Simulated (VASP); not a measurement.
The system is Cd3O2.

```xyz
5
Lattice="-1.6850 1.6850 7.5750 1.6850 -1.6850 7.5750 1.6850 1.6850 -7.5750" Properties=species:S:1:pos:R:3 pbc="T T T"
Cd    0.0000    0.0000   10.1657
Cd    0.0000    0.0000    4.9844
Cd    0.0000    0.0000    0.0000
O     0.0000    0.0000    2.5907
O     0.0000    0.0000   12.5594
```

```yaml
Program: VASP 6.6.1
Task: relaxation of cell and atoms
Functional: PBE
Potentials_or_basis: VASP PAW PBE potentials, release 64 (Cd, O)
Cutoff: 600 eV
k_mesh: 7 × 7 × 7
Occupations: gaussian, width 0.2 eV
Spin: no spin polarisation
```

At the start: pressure -2.6 GPa; volume 17.21 Å³/atom.

Q: Where does the relaxation end?

A: Over 5 steps the energy falls by 12.1 meV/atom and the volume is 16.71 Å³/atom (-2.9 %); space group I4/mmm (No. 139, to 0.1 Å) before and after.

Step by step:
```tsv
step	energy change (eV)	largest force (eV/Å)	pressure (GPa)	volume (Å³)
1	0.0000	0.1052	-2.57	86.03
2	-0.0427	0.2148	0.99	82.63
3	-0.0428	0.2104	0.83	82.76
4	-0.0556	0.0806	0.53	83.11
5	-0.0603	0.0647	0.29	83.53
```

Final structure:
```
Cd O
1.0
    -1.64034    1.64034    7.76058
     1.64034   -1.64034    7.76058
     1.64034    1.64034   -7.76058
Cd O
3 2
Cartesian
  0.0000 0.0000 10.3845
  0.0000 0.0000 5.1367
  0.0000 0.0000 0.0000
  0.0000 0.0000 2.6694
  0.0000 0.0000 12.8518
```

Caveat: the relaxation stopped at a loose force limit of 0.08 eV/Å, so its end isn't a converged minimum.

Cost: the PBE cell relaxation behind this (5 atoms in its input) took 23 min (wall time) on one MPI rank of Intel Xeon 8259CL. Command: `mpirun -np 1 vasp_std > vasp.out`. The host was shared with other jobs.
